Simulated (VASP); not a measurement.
# GaAs (R3m) in VASP: relaxation of the atoms with LDA

Aim: the relaxation of the atoms of GaAs with LDA.

All numbers are computed with VASP 6.6.1; they aren't measurements. Logs are shortened: lines on timing, memory, paths and dates and some standing lists are left out, and cuts for length are marked.

### 1 The cell of the first run

Symmetry: R3m, No. 160, trigonal system. The conventional cell has a = 3.947 Å, b = 3.947 Å, c = 9.898 Å, α = 90.00°, β = 90.00°, γ = 120.00°. Ga (site symmetry 3m) has 4 As at 2.42 to 2.47 Å within 3.2 Å. Within 3.2 Å of As (site symmetry 3m) lie 4 Ga at 2.42 to 2.47 Å.

### 2 Relaxation of the atoms, LDA

INCAR reads:

```
ALGO     = Normal         # electronic algorithm
EDIFF    = 1E-6           # SCF threshold, eV
EDIFFG   = -5E-4          # ionic threshold
ENCUT    = 520            # plane-wave cutoff, eV
IBRION   = 2              # ionic algorithm
ISIF     = 2              # what is computed and relaxed
ISMEAR   = 0              # smearing method
LASPH    = True           # aspherical terms in the spheres
LCHARG   = False          # write CHGCAR
LREAL    = False          # projectors in reciprocal space
LWAVE    = False          # write WAVECAR
NELM     = 80             # most SCF steps
NSW      = 80             # ionic steps
PREC     = Accurate       # precision mode
SIGMA    = 0.01           # smearing width, eV
```

KPOINTS reads:

```
k-points
0
Gamma
  10 10 10
```

POSCAR reads:

```
GaAs
1.0
    0.0444469995      2.8350836082      2.8350836082
    2.8350836082      0.0444469995      2.8350836082
    2.8350836082      2.8350836082      0.0444469995
Ga As
1 1
Direct
    0.0000000000      0.0000000000      0.0000000000
    0.2500000000      0.2500000000      0.2500000000
```

Potentials or basis: VASP PAW LDA potentials, release 64 (Ga_d, As).

On the command line:

```bash
$ cat potpaw_LDA.64/Ga_d/POTCAR potpaw_LDA.64/As/POTCAR > POTCAR
$ mpirun -np 1 vasp_std > vasp.out
```

OUTCAR:

```text
EDIFF = 1E-6
   EDIFFG = -5E-4
   ENCUT = 520
   IBRION = 2
   ISIF = 2
   ISMEAR = 0
   LASPH = True
   LREAL = False
   NELM = 80
   NSW = 80
   PREC = Accurate

 ion  position               nearest neighbor table
   1  0.000  0.000  0.000-   2 2.42   2 2.42   2 2.42   2 2.47
   2  0.250  0.250  0.250-   1 2.42   1 2.42   1 2.42   1 2.47

  LATTYP: Found a trigonal (rhomboedric) cell.
 ALAT       =     4.0096600438
 COS(alpha) =     0.5156141268

  Lattice vectors:

 A1 = (   0.0444469995,   2.8350836082,   2.8350836082)
 A2 = (   2.8350836082,   0.0444469995,   2.8350836082)
 A3 = (   2.8350836082,   2.8350836082,   0.0444469995)

Analysis of symmetry for initial positions (statically):
=====================================================================
 Subroutine PRICEL returns:
 Original cell was already a primitive cell.

 Routine SETGRP: Setting up the symmetry group for a
 trigonal (rhombohedral) supercell.

 Subroutine GETGRP returns: Found  6 space group operations
 (whereof  6 operations were pure point group operations)
 out of a pool of 12 trial point group operations.

The static configuration has the point symmetry C_3v.

Analysis of symmetry for dynamics (positions and initial velocities):
=====================================================================
 Subroutine PRICEL returns:
 Original cell was already a primitive cell.

 Routine SETGRP: Setting up the symmetry group for a
 trigonal (rhombohedral) supercell.

 Subroutine GETGRP returns: Found  6 space group operations
 (whereof  6 operations were pure point group operations)
 out of a pool of 12 trial point group operations.

The dynamic configuration has the point symmetry C_3v.

 Subroutine INISYM returns: Found  6 space group operations
 (whereof  6 operations are pure point group operations),
 and found     1 'primitive' translations

----------------------------------------------------------------------------------------

                                     Primitive cell

  volume of cell :      44.5034

  direct lattice vectors                    reciprocal lattice vectors
     0.044447000  2.835083608  2.835083608    -0.180564136  0.177777038  0.177777038
     2.835083608  0.044447000  2.835083608     0.177777038 -0.180564136  0.177777038
     2.835083608  2.835083608  0.044447000     0.177777038  0.177777038 -0.180564136

  length of vectors
     4.009660044  4.009660044  4.009660044     0.309536360  0.309536360  0.309536360

  position of ions in fractional coordinates (direct lattice)
     0.000000000  0.000000000  0.000000000
     0.250000000  0.250000000  0.250000000

  ion indices of the primitive-cell ions
   primitive index   ion index
                 1           1
                 2           2

----------------------------------------------------------------------------------------

 KPOINTS: k-points

Automatic generation of k-mesh.
 Grid dimensions read from file:
 generate k-points for:   10   10   10

 Generating k-lattice:

  Cartesian coordinates                     Fractional coordinates (reciprocal lattice)
    -0.018056414  0.017777704  0.017777704     0.100000000 -0.000000000 -0.000000000
     0.017777704 -0.018056414  0.017777704    -0.000000000  0.100000000 -0.000000000
     0.017777704  0.017777704 -0.018056414    -0.000000000 -0.000000000  0.100000000

  Length of vectors
     0.030953636  0.030953636  0.030953636

  Shift w.r.t. Gamma in fractional coordinates (k-lattice)
     0.000000000  0.000000000  0.000000000

 Subroutine IBZKPT returns following result:
 ===========================================

 Found    116 irreducible k-points:

 Following reciprocal coordinates:
            Coordinates               Weight
  0.000000  0.000000  0.000000      1.000000
  0.100000  0.000000  0.000000      6.000000
  0.200000  0.000000  0.000000      6.000000
  0.300000  0.000000  0.000000      6.000000
  0.400000 -0.000000 -0.000000      6.000000
  0.500000  0.000000  0.000000      3.000000
[... 16 lines left out ...]
  0.300000  0.300000 -0.000000      6.000000
  0.400000  0.300000 -0.000000     12.000000
 [... further k-points ...]
   k-points           NKPTS =    116   k-points in BZ     NKDIM =    116   number of bands    NBANDS=     13
   number of dos      NEDOS =    301   number of ions     NIONS =      2
   total plane-waves  NPLWV =  27000
   dimension x,y,z NGX =    30 NGY =   30 NGZ =   30
   dimension x,y,z NGXF=    60 NGYF=   60 NGZF=   60
   ions per type =               1   1
   NGX,Y,Z   is equivalent  to a cutoff of  12.44, 12.44, 12.44 a.u.
   NGXF,Y,Z  is equivalent  to a cutoff of  24.88, 24.88, 24.88 a.u.
 SYSTEM =  unknown system
   PREC   = accura    normal or accurate (medium, high low for compatibility)
   ISTART =      0    job   : 0-new  1-cont  2-samecut
   ICHARG =      2    charge: 1-file 2-atom 10-const
   ISPIN  =      1    spin polarized calculation?
   LNONCOLLINEAR =      F non collinear calculations
   LSORBIT =      F    spin-orbit coupling
   LASPH  =      T    aspherical Exc in radial PAW
   ENCUT  =  520.0 eV  38.22 Ry    6.18 a.u.   7.46  7.46  7.46*2*pi/ulx,y,z
   NELM   =     80;   NELMIN=  2; NELMDL= -5     # of ELM steps
   EDIFF  = 0.1E-05   stopping-criterion for ELM
   LREAL  =      F    real-space projection
   EDIFFG = -.5E-03   stopping-criterion for IOM
   NSW    =     80    number of steps for IOM
   IBRION =      2    ionic relax: 0-MD 1-quasi-New 2-CG
   NFREE  =      1    steps in history (QN), initial steepest desc. (CG)
   ISIF   =      2    stress and relaxation
   ISYM   =      2    0-nonsym 1-usesym 2-fastsym
   POTIM  = 0.5000    time-step for ionic-motion
   TEBEG  =    0.0;   TEEND  =   0.0 temperature during run
   PSTRESS=    0.0 pullay stress
   NELECT =      18.0000    total number of electrons
   NUPDOWN=      -1.0000    fix difference up-down
   EMIN   =  10.00;   EMAX   =-10.00  energy-range for DOS
   EFERMI =   0.00;   METHOD = LEGACY
   ISMEAR =     0;   SIGMA  =   0.01  broadening in eV -4-tet -1-fermi 0-gaus
   EFERMI_NEDOS =   21; number of points for ismear=-14 and -15
   IALGO  =     38    algorithm
   IMIX   =      4    mixing-type and parameters
     AMIX     =   0.40;   BMIX     =  1.00
     AMIX_MAG =   1.60;   BMIX_MAG =  1.00
  volume/ion in A,a.u.               =      22.25       150.16
  Fermi-wavevector in a.u.,A,eV,Ry     =   1.210694  2.287881 19.943157  1.465781
  Thomas-Fermi vector in A             =   2.346233
   LORBIT       =      0    0 simple, 1 ext, 2 COOP (PROOUT), +10 PAW based schemes
   GGA     = CA    functional components
   LHFCALC =     F    Hartree Fock is set to
   AEXX    =    0.0000 exact exchange contribution
   IVDW    =     0    specifies the selected vdW correction
   LEPSILON=     F    determine dielectric tensor
   LRPA    =     F    only Hartree local field effects (RPA)
 conjugate gradient relaxation of ions
 non-spin polarized calculation
 Gauss-broadening in eV      SIGMA  =   0.01
  energy-cutoff  :      520.00
  volume of cell :       44.50
 maximum number of plane-waves:      1243
 NGX is ok and might be reduce to    30
   NGX = 15   NGY = 15   NGZ = 15

--------------------------------------- Ionic step        1  -------------------------------------------

 number of electron      18.0000005 magnetization

 Free energy of the ion-electron system (eV)
  ---------------------------------------------------
  ext. energy  EPLUGINS =         0.00000000
  ---------------------------------------------------
  free energy    TOTEN  =        -9.63274428 eV

  energy without entropy =       -9.63274428  energy(sigma->0) =       -9.63274428

------------------------ aborting loop because EDIFF is reached ----------------------------------------

  FORCE on cell =-STRESS in cart. coord.  units (eV):
  Direction    XX          YY          ZZ          XY          YZ          ZX
  --------------------------------------------------------------------------------------
  -------------------------------------------------------------------------------------
  Total       -0.1375691     -0.1375691     -0.1375691     -0.3301037     -0.3301037     -0.3301037
  in kB       -4.9526533     -4.9526533     -4.9526533    -11.8841333    -11.8841333    -11.8841333
  external PRESSURE =      -4.9526533 kB  Pullay stress =       0.0000000 kB
[... 89 lines left out ...]
  FREE ENERGIE OF THE ION-ELECTRON SYSTEM (eV)
  ---------------------------------------------------
  free  energy   TOTEN  =        -9.6346165529 eV

  energy  without entropy=       -9.6346165529  energy(sigma->0) =       -9.63461655

[... ionic steps 4 to 12 ...]

--------------------------------------- Ionic step       13  -------------------------------------------

 number of electron      18.0000006 magnetization

------------------------ aborting loop because EDIFF is reached ----------------------------------------

  FORCE on cell =-STRESS in cart. coord.  units (eV):
  Direction    XX          YY          ZZ          XY          YZ          ZX
  --------------------------------------------------------------------------------------
  -------------------------------------------------------------------------------------
  Total       -0.1510181     -0.1510181     -0.1510181     -0.2566430     -0.2566430     -0.2566430
  in kB       -5.4368334     -5.4368334     -5.4368334     -9.2394592     -9.2394592     -9.2394592
  external PRESSURE =      -5.4368334 kB  Pullay stress =       0.0000000 kB
[... 57 lines left out ...]
  energy  without entropy=       -9.6346164405  energy(sigma->0) =       -9.63461644

--------------------------------------- Ionic step       15  -------------------------------------------

 number of electron      18.0000006 magnetization

 Free energy of the ion-electron system (eV)
  ---------------------------------------------------
  ext. energy  EPLUGINS =         0.00000000
  ---------------------------------------------------
  free energy    TOTEN  =        -9.63461647 eV

  energy without entropy =       -9.63461647  energy(sigma->0) =       -9.63461647

 E-fermi :   4.0579     XC(G=0):  -9.9793

 val. band max:        4.0095474414   @ k =   0.0000   0.0000   0.0000
 cond. band min:       4.3766042889   @ k =   0.0000   0.0000   0.0000
 fundamental gap:      0.3670568475
 Fermi energy:         4.0579384349

 k-point     1 :       0.0000    0.0000    0.0000
  band No.  band energies     occupation
      1     -11.0103      2.00000
      2     -11.0103      2.00000
      3     -11.0100      2.00000
      4     -10.9285      2.00000
      5     -10.9285      2.00000
      6      -8.9274      2.00000
      7       3.8125      2.00000
      8       4.0095      2.00000
      9       4.0095      2.00000
     10       4.3766      0.00000
     11       7.4755      0.00000
     12       7.7123      0.00000
     13       7.7123      0.00000
[... 353 lines left out ...]
 k-point    24 :       0.4000    0.3000   -0.0000
  band No.  band energies     occupation
      1     -11.1044      2.00000
      2     -10.9739      2.00000
      3     -10.9702      2.00000
      4     -10.9471      2.00000
      5     -10.9185      2.00000
      6      -7.1493      2.00000
      7      -1.8076      2.00000
      8       1.3518      2.00000
      9       1.5537      2.00000
     10       5.6118      0.00000
     11       6.8000      0.00000
     12      11.1743      0.00000
     13      11.8834      0.00000

 [... further k-points ...]
[... 5 lines left out ...]
  --------------------------------------------------------------------------------------
  -------------------------------------------------------------------------------------
  Total       -0.1514070     -0.1514070     -0.1514070     -0.2559477     -0.2559477     -0.2559477
  in kB       -5.4508336     -5.4508336     -5.4508336     -9.2144275     -9.2144275     -9.2144275
  external PRESSURE =      -5.4508336 kB  Pullay stress =       0.0000000 kB
[... 17 lines left out ...]
  FREE ENERGIE OF THE ION-ELECTRON SYSTEM (eV)
  ---------------------------------------------------
  free  energy   TOTEN  =        -9.6346164653 eV

  energy  without entropy=       -9.6346164653  energy(sigma->0) =       -9.63461647

 reached required accuracy - stopping structural energy minimisation
```

It took 2.9 min on 1 thread of AMD EPYC 7R43 (Zen 3), shared host; peak memory 0.17 GiB.

Results:

```yaml
Free_energy: -9.6346 eV
Energy_gained_by_relaxing: 0.9 meV/atom
Ionic_steps: 15
Pressure_after_relaxing: -0.5 GPa
Band_gap_on_the_k_mesh: 0.37 eV
```

The path:
| step | energy change (eV) | largest force (eV/Å) | pressure (GPa) |
| --- | --- | --- | --- |
| 1 | 0.0000 | 0.1806 | -0.50 |
| 2 | -0.0018 | 0.0281 | -0.54 |
| 3 | -0.0019 | 0.0006 | -0.54 |
| 4 | -0.0019 | 0.0043 | -0.55 |
| 5 | -0.0019 | 0.0032 | -0.55 |
| 6 | -0.0019 | 0.0027 | -0.55 |
| 7 | -0.0019 | 0.0029 | -0.55 |
| 8 | -0.0019 | 0.0030 | -0.55 |
| 9 | -0.0019 | 0.0030 | -0.55 |
| 10 | -0.0019 | 0.0028 | -0.55 |
| 11 | -0.0019 | 0.0025 | -0.55 |
| 12 | -0.0019 | 0.0019 | -0.55 |
| 13 | -0.0019 | 0.0017 | -0.54 |
| 14 | -0.0019 | 0.0005 | -0.55 |
| 15 | -0.0019 | 0.0002 | -0.55 |

Final structure:
```
Ga As
1.0
     0.04445    2.83508    2.83508
     2.83508    0.04445    2.83508
     2.83508    2.83508    0.04445
Ga As
1 1
Direct
  0.00104 0.00104 0.00104
  0.24896 0.24896 0.24896
```
